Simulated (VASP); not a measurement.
# Mg4S (P-43m) in VASP: single point with PBE

Aim: the single point of Mg4S with PBE.

Everything below comes from runs of VASP 6.6.1. Logs are shortened: lines on timing, memory, paths and dates and some standing lists are left out, and cuts for length are marked.

### 1 The cell of the first run

It takes space group P-43m (No. 215, cubic). Conventional cell: a = 4.994 Å, b = 4.994 Å, c = 4.994 Å, α = 90.00°, β = 90.00°, γ = 90.00°. Within 3.2 Å of Mg (site symmetry 3m) lie 1 S at 2.46 Å and 3 Mg at 3.05 Å. S (site symmetry -43m) has 4 Mg at 2.46 Å within 3.2 Å.

The cell was generated, and may not be a known phase.

### 2 Single point, PBE

INCAR

```
PREC     = Accurate       # precision mode
ENCUT    = 600            # plane-wave cutoff, eV
EDIFF    = 1E-6           # SCF threshold, eV
ISMEAR   = 0              # smearing method
SIGMA    = 0.2            # smearing width, eV
LREAL    = F              # projectors in reciprocal space
LASPH    = T              # aspherical terms in the spheres
NELM     = 120            # most SCF steps
ALGO     = Normal         # electronic algorithm
ISIF     = 2              # what is computed and relaxed
LWAVE    = F              # write WAVECAR
LCHARG   = T              # write CHGCAR
GGA      = PE             # functional
LELF     = T              # ELF
LVHAR    = T            
NBANDS   = 15             # bands
GGA_COMPAT= F
```

KPOINTS

```
Automatic mesh
0
Gamma
  4 4 4
```

POSCAR

```
Mg4S
1.0
    4.9940678476      0.0000000000      0.0000000000
    0.0000000000      4.9940678476      0.0000000000
    0.0000000000      0.0000000000      4.9940678476
Mg S
4 1
Direct
    0.2843618771      0.2843618771      0.2843618771
    0.7156381229      0.7156381229      0.2843618771
    0.2843618771      0.7156381229      0.7156381229
    0.7156381229      0.2843618771      0.7156381229
    0.0000000000      0.0000000000      0.0000000000
```

Potentials or basis: VASP PAW PBE potentials, release 64 (Mg, S).

The run is started by

```console
> cat potpaw_PBE.64/Mg/POTCAR potpaw_PBE.64/S/POTCAR > POTCAR
> mpirun -np 1 vasp_std > vasp.out
```

OUTCAR:

```text
PREC = Accurate
   ENCUT = 600
   EDIFF = 1E-6
   ISMEAR = 0
   LREAL = F
   LASPH = T
   NELM = 120
   ISIF = 2
   GGA = PE

 ion  position               nearest neighbor table
   1  0.284  0.284  0.284-   5 2.46   3 3.05   4 3.05   2 3.05   3 3.56   4 3.56   2 3.56   3 3.56
                             2 3.56   4 3.56
   2  0.716  0.716  0.284-   5 2.46   3 3.05   4 3.05   1 3.05   1 3.56   3 3.56   1 3.56   4 3.56
                             3 3.56   4 3.56
   3  0.284  0.716  0.716-   5 2.46   2 3.05   4 3.05   1 3.05   1 3.56   4 3.56   1 3.56   2 3.56
                             2 3.56   4 3.56
   4  0.716  0.284  0.716-   5 2.46   2 3.05   3 3.05   1 3.05   1 3.56   3 3.56   1 3.56   2 3.56
                             2 3.56   3 3.56
   5  0.000  0.000  0.000-   1 2.46   2 2.46   3 2.46   4 2.46

  LATTYP: Found a simple cubic cell.
 ALAT       =     4.9940678476

  Lattice vectors:

 A1 = (   4.9940678476,   0.0000000000,   0.0000000000)
 A2 = (   0.0000000000,   4.9940678476,   0.0000000000)
 A3 = (   0.0000000000,   0.0000000000,   4.9940678476)

Analysis of symmetry for initial positions (statically):
=====================================================================
 Subroutine PRICEL returns:
 Original cell was already a primitive cell.

 Routine SETGRP: Setting up the symmetry group for a
 simple cubic supercell.

 Subroutine GETGRP returns: Found 24 space group operations
 (whereof 24 operations were pure point group operations)
 out of a pool of 48 trial point group operations.

The static configuration has the point symmetry T_d .

Analysis of symmetry for dynamics (positions and initial velocities):
=====================================================================
 Subroutine PRICEL returns:
 Original cell was already a primitive cell.

 Routine SETGRP: Setting up the symmetry group for a
 simple cubic supercell.

 Subroutine GETGRP returns: Found 24 space group operations
 (whereof 24 operations were pure point group operations)
 out of a pool of 48 trial point group operations.

The dynamic configuration has the point symmetry T_d .

 Subroutine INISYM returns: Found 24 space group operations
 (whereof 24 operations are pure point group operations),
 and found     1 'primitive' translations

----------------------------------------------------------------------------------------

                                     Primitive cell

  volume of cell :     124.5556

  direct lattice vectors                    reciprocal lattice vectors
     4.994067848  0.000000000  0.000000000     0.200237568  0.000000000  0.000000000
     0.000000000  4.994067848  0.000000000     0.000000000  0.200237568  0.000000000
     0.000000000  0.000000000  4.994067848     0.000000000  0.000000000  0.200237568

  length of vectors
     4.994067848  4.994067848  4.994067848     0.200237568  0.200237568  0.200237568

  position of ions in fractional coordinates (direct lattice)
     0.284361877  0.284361877  0.284361877
     0.715638123  0.715638123  0.284361877
     0.284361877  0.715638123  0.715638123
     0.715638123  0.284361877  0.715638123
     0.000000000  0.000000000  0.000000000

  ion indices of the primitive-cell ions
   primitive index   ion index
                 1           1
                 2           2
                 3           3
                 4           4
                 5           5

----------------------------------------------------------------------------------------

 KPOINTS: Automatic mesh

Automatic generation of k-mesh.
 Grid dimensions read from file:
 generate k-points for:    4    4    4

 Generating k-lattice:

  Cartesian coordinates                     Fractional coordinates (reciprocal lattice)
     0.050059392  0.000000000  0.000000000     0.250000000  0.000000000  0.000000000
     0.000000000  0.050059392  0.000000000     0.000000000  0.250000000  0.000000000
     0.000000000  0.000000000  0.050059392     0.000000000  0.000000000  0.250000000

  Length of vectors
     0.050059392  0.050059392  0.050059392

  Shift w.r.t. Gamma in fractional coordinates (k-lattice)
     0.000000000  0.000000000  0.000000000

 Subroutine IBZKPT returns following result:
 ===========================================

 Found     10 irreducible k-points:

 Following reciprocal coordinates:
            Coordinates               Weight
  0.000000  0.000000  0.000000      1.000000
  0.250000  0.000000  0.000000      6.000000
  0.500000  0.000000  0.000000      3.000000
  0.250000  0.250000  0.000000     12.000000
  0.500000  0.250000  0.000000     12.000000
  0.500000  0.500000  0.000000      3.000000
  0.250000  0.250000  0.250000      8.000000
  0.500000  0.250000  0.250000     12.000000
  0.500000  0.500000  0.250000      6.000000
  0.500000  0.500000  0.500000      1.000000
   k-points           NKPTS =     10   k-points in BZ     NKDIM =     10   number of bands    NBANDS=     15
   number of dos      NEDOS =    301   number of ions     NIONS =      5
   total plane-waves  NPLWV =  64000
   dimension x,y,z NGX =    40 NGY =   40 NGZ =   40
   dimension x,y,z NGXF=    80 NGYF=   80 NGZF=   80
   ions per type =               4   1
   NGX,Y,Z   is equivalent  to a cutoff of  13.32, 13.32, 13.32 a.u.
   NGXF,Y,Z  is equivalent  to a cutoff of  26.63, 26.63, 26.63 a.u.
 SYSTEM =  unknown system
   PREC   = accura    normal or accurate (medium, high low for compatibility)
   ISTART =      0    job   : 0-new  1-cont  2-samecut
   ICHARG =      2    charge: 1-file 2-atom 10-const
   ISPIN  =      1    spin polarized calculation?
   LNONCOLLINEAR =      F non collinear calculations
   LSORBIT =      F    spin-orbit coupling
   LASPH  =      T    aspherical Exc in radial PAW
   ENCUT  =  600.0 eV  44.10 Ry    6.64 a.u.   9.97  9.97  9.97*2*pi/ulx,y,z
   NELM   =    120;   NELMIN=  2; NELMDL= -5     # of ELM steps
   EDIFF  = 0.1E-05   stopping-criterion for ELM
   LREAL  =      F    real-space projection
   EDIFFG = 0.1E-04   stopping-criterion for IOM
   NSW    =      0    number of steps for IOM
   IBRION =     -1    ionic relax: 0-MD 1-quasi-New 2-CG
   NFREE  =      0    steps in history (QN), initial steepest desc. (CG)
   ISIF   =      2    stress and relaxation
   ISYM   =      2    0-nonsym 1-usesym 2-fastsym
   POTIM  = 0.5000    time-step for ionic-motion
   TEBEG  =    0.0;   TEEND  =   0.0 temperature during run
   PSTRESS=    0.0 pullay stress
   NELECT =      14.0000    total number of electrons
   NUPDOWN=      -1.0000    fix difference up-down
   EMIN   =  10.00;   EMAX   =-10.00  energy-range for DOS
   EFERMI =   0.00;   METHOD = LEGACY
   ISMEAR =     0;   SIGMA  =   0.20  broadening in eV -4-tet -1-fermi 0-gaus
   EFERMI_NEDOS =   21; number of points for ismear=-14 and -15
   IALGO  =     38    algorithm
   IMIX   =      4    mixing-type and parameters
     AMIX     =   0.40;   BMIX     =  1.00
     AMIX_MAG =   1.60;   BMIX_MAG =  1.00
  volume/ion in A,a.u.               =      24.91       168.11
  Fermi-wavevector in a.u.,A,eV,Ry     =   0.790065  1.493007  8.492803  0.624203
  Thomas-Fermi vector in A             =   1.895333
   LORBIT       =      0    0 simple, 1 ext, 2 COOP (PROOUT), +10 PAW based schemes
   GGA     = PE    functional components
   LHFCALC =     F    Hartree Fock is set to
   AEXX    =    0.0000 exact exchange contribution
   IVDW    =     0    specifies the selected vdW correction
   LEPSILON=     F    determine dielectric tensor
   LRPA    =     F    only Hartree local field effects (RPA)
 non-spin polarized calculation
 Gauss-broadening in eV      SIGMA  =   0.20
  energy-cutoff  :      600.00
  volume of cell :      124.56
 maximum number of plane-waves:      4224
 NGX is ok and might be reduce to    40

 number of electron      14.0000001 magnetization

 Free energy of the ion-electron system (eV)
  ---------------------------------------------------
  ext. energy  EPLUGINS =         0.00000000
  ---------------------------------------------------
  free energy    TOTEN  =       -11.46849342 eV

  energy without entropy =      -11.42306524  energy(sigma->0) =      -11.44577933

 E-fermi :   2.3613     XC(G=0):  -8.2258

 val. band max:        2.2769350130   @ k =   0.2500   0.2500   0.2500
 cond. band min:       2.5850182862   @ k =   0.2500   0.0000   0.0000
 fundamental gap:      0.3080832732
 Fermi energy:         2.3613023541

 k-point     1 :       0.0000    0.0000    0.0000
  band No.  band energies     occupation
      1     -10.7237      2.00000
      2      -2.4203      2.00000
      3      -1.4177      2.00000
      4      -1.4177      2.00000
      5      -1.4177      2.00000
      6       2.2396      1.61043
      7       2.2396      1.61043
      8       4.3548      0.00000
      9       4.3955      0.00000
     10       4.3955      0.00000
     11       4.3955      0.00000
     12       7.6428      0.00000
     13       7.6428      0.00000
     14       8.0742      0.00000
     15       8.0743      0.00000

 k-point     2 :       0.2500    0.0000    0.0000
  band No.  band energies     occupation
      1     -10.6946      2.00000
      2      -2.8238      2.00000
      3      -1.3459      2.00000
      4      -1.3459      2.00000
      5      -1.0209      2.00000
      6       1.5207      2.00000
      7       2.5850      0.11367
      8       4.0221      0.00000
      9       4.1645      0.00000
     10       4.1645      0.00000
     11       5.4069      0.00000
     12       6.5374      0.00000
     13       7.0190      0.00000
     14       7.0190      0.00000
     15       8.1473      0.00000
[... 113 lines left out ...]
      3      -2.2199      2.00000
      4      -1.6481      2.00000
      5      -0.7335      2.00000
      6       1.3693      2.00000
      7       1.3693      2.00000
      8       2.2377      1.61807
      9       3.7508      0.00000
     10       5.1629      0.00000
     11       5.1629      0.00000
     12       7.8363      0.00000
     13       8.5926      0.00000
     14       8.5926      0.00000
     15       9.2114      0.00000

 k-point    10 :       0.5000    0.5000    0.5000
  band No.  band energies     occupation
      1     -10.5726      2.00000
      2      -2.0041      2.00000
      3      -2.0041      2.00000
      4      -2.0041      2.00000
      5       0.0214      2.00000
      6       0.7899      2.00000
      7       0.7899      2.00000
      8       0.7899      2.00000
      9       5.1222      0.00000
     10       5.1222      0.00000
     11       5.1222      0.00000
     12       8.6958      0.00000
     13       9.9453      0.00000
     14       9.9460      0.00000
     15       9.9613      0.00000

------------------------ aborting loop because EDIFF is reached ----------------------------------------

  FORCE on cell =-STRESS in cart. coord.  units (eV):
  Direction    XX          YY          ZZ          XY          YZ          ZX
  --------------------------------------------------------------------------------------
  -------------------------------------------------------------------------------------
  Total       -0.0894178     -0.0894178     -0.0894178     -0.0000000      0.0000000     -0.0000000
  in kB       -1.1501938     -1.1501938     -1.1501938     -0.0000000      0.0000000     -0.0000000
  external PRESSURE =      -1.1501938 kB  Pullay stress =       0.0000000 kB

 VOLUME and BASIS-vectors are now :
 -----------------------------------------------------------------------------
  energy-cutoff  :      600.00
  volume of cell :      124.56
      direct lattice vectors                 reciprocal lattice vectors
     4.994067848  0.000000000  0.000000000     0.200237568  0.000000000  0.000000000
     0.000000000  4.994067848  0.000000000     0.000000000  0.200237568  0.000000000
     0.000000000  0.000000000  4.994067848     0.000000000  0.000000000  0.200237568

 POSITION                                       TOTAL-FORCE (eV/Angst)
 -----------------------------------------------------------------------------------
      1.42012      1.42012      1.42012        -0.041435     -0.041435     -0.041435
      3.57395      3.57395      1.42012         0.041435      0.041435     -0.041435
      1.42012      3.57395      3.57395        -0.041435      0.041435      0.041435
      3.57395      1.42012      3.57395         0.041435     -0.041435      0.041435
      0.00000      0.00000      0.00000        -0.000000     -0.000000      0.000000
 -----------------------------------------------------------------------------------
    total drift:                                0.000000      0.000000      0.000000

  FREE ENERGIE OF THE ION-ELECTRON SYSTEM (eV)
  ---------------------------------------------------
  free  energy   TOTEN  =       -11.4684934182 eV

  energy  without entropy=      -11.4230652382  energy(sigma->0) =      -11.44577933
```

It took 22 s on 1 thread of Intel Xeon 8481C, shared host; peak memory 0.24 GiB.

What came out:

- Free energy: -11.4685 eV
- Pressure: -0.1 GPa
- Largest force: 0.072 eV/Å
- Band gap on the k mesh: zero (bands 7 and 8 overlap by 2.67 eV)

Forces in eV/Å, atoms in the order of the input:
```
Mg  -0.041 -0.041 -0.041
Mg   0.041  0.041 -0.041
Mg  -0.041  0.041  0.041
Mg   0.041 -0.041  0.041
S    0.000  0.000  0.000
```

The gap in the log of VASP goes by the Fermi energy; the results here count the filled bands.